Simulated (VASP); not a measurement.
Wanted: the native input for a VASP 6.6.1 run.

* Task: single point
* Functional: revPBE
* Potentials or basis: VASP PAW PBE potentials, release 64 (Ga_d, Ge_d, La)
* Cutoff: 410 eV
* k mesh: 4 × 4 × 4
* Occupations: fermi-dirac, width 0.1 eV
* Spin: no spin polarisation
* Dipole correction: no
* Further INCAR settings: ALGO = Normal; EDIFF = 1e-06; NBANDS = 34

The structure of LaGa2Ge lies in POSCAR:

```
LaGa2Ge
1.0
    4.2470780000      0.0713060000      0.0108940000
    0.0713060000      4.6066900000      0.0225350000
    0.0108940000      0.0225350000      4.4121840000
Ga Ge La
2 1 1
Direct
    0.9347800000      0.5040200000      0.4864600000
    0.5218330000      0.0026410000      0.4706380000
    0.4856360000      0.4804950000      0.9927830000
    0.0034130000      0.9951180000      0.0188020000
```

These files were run (other wordings do the same):

INCAR

```
  ALGO = Normal
  EDIFF = 1E-6
  ENCUT = 410
  GGA = RE
  GGA_COMPAT = F
  ISIF = 2
  ISMEAR = -1
  LASPH = T
  LCHARG = F
  LMAXMIX = 6
  LREAL = F
  LWAVE = F
  NBANDS = 34
  NELM = 200
  PREC = Accurate
  SIGMA = 0.1
```

KPOINTS

```
k-points
0
Gamma
  4 4 4
```

Potentials or basis: VASP PAW PBE potentials, release 64 (Ga_d, Ge_d, La).

Launch:

```bash
$ cat potpaw_PBE.64/Ga_d/POTCAR potpaw_PBE.64/Ge_d/POTCAR potpaw_PBE.64/La/POTCAR > POTCAR
$ mpirun -np 1 vasp_std > vasp.out
```

It gave:

```json
{"Pressure": "4.6 GPa", "Largest force": "1.604 eV/Å", "Band gap on the k mesh": "zero (an odd number of electrons rules out a gap without spin polarisation)"}
```

Caveat: the k points lie up to 0.37 Å⁻¹ apart, too coarse for converged energies and pressures of a metal; the PAW data sets were made with another functional, which shifts forces and pressure a little; spin-orbit coupling is left out, which moves the levels of the heavy elements.

It used 76 s of CPU time on 1 thread of Intel Xeon 8481C, on a shared host.
